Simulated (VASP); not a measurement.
A run of VASP 6.6.1 is set up as follows.

The input INCAR:

```
SYSTEM = TiAl2
ALGO     = Normal         ! electronic algorithm
EDIFF    = 1E-7           ! SCF threshold, eV
ENCUT    = 520            ! plane-wave cutoff, eV
GGA      = PE             ! functional
ISIF     = 2              ! what is computed and relaxed
ISMEAR   = 0              ! smearing method
LASPH    = .True.         ! aspherical terms in the spheres
LCHARG   = .False.        ! write CHGCAR
LREAL    = .False.        ! projectors in reciprocal space
LWAVE    = .False.        ! write WAVECAR
NBANDS   = 27             ! bands
NELM     = 100            ! most SCF steps
PREC     = Accurate       ! precision mode
SIGMA    = 0.1            ! smearing width, eV
```

KPOINTS

```
k-points
0
Gamma
  4 4 4
  0 0 0
```

File POSCAR:

```
TiAl2
1.0
    4.1155774900      0.0000000000      0.0000000000
    0.0000000000      4.1155774900      0.0000000000
    0.0000000000      0.0000000000      6.2653451300
Ti Al
2 4
Direct
    0.5000000000      0.0000000000      0.0000000000
    0.0000000000      0.5000000000      0.0000000000
    0.0000000000      0.0000000000      0.0000000000
    0.5000000000      0.5000000000      0.2056378000
    0.5000000000      0.5000000000      0.7943622000
    0.0000000000      0.0000000000      0.5000000000
```

Potentials or basis: VASP PAW PBE potentials, release 64 (Ti_sv, Al).

Command:

```console
$ cat potpaw_PBE.64/Ti_sv/POTCAR potpaw_PBE.64/Al/POTCAR > POTCAR
$ mpirun -np 1 vasp_std > vasp.out
```

Problem. What does it give for the pressure?

Solution. 36.8 GPa.

Problem. Estimate the largest force.

Solution. 4.336 eV/Å.

Problem. Predict the band gap on the k mesh.

Solution. Zero (band 18 reaches 7.46 eV, above the bottom of band 19 at 6.49 eV).

Stress tensor (GPa, compression positive):
```
53.91  0.00  0.00
 0.00 53.91  0.00
 0.00  0.00  2.67
```

Caveat: the k points lie up to 0.38 Å⁻¹ apart; forces of over 1 eV/Å act on the atoms, so gaps and moduli don't describe the material at rest.

The PBE single point behind this (6 atoms in its input) took 73 s of wall time on one MPI rank of AMD EPYC 7R13 (Zen 3). The host was shared, so the time is rough.
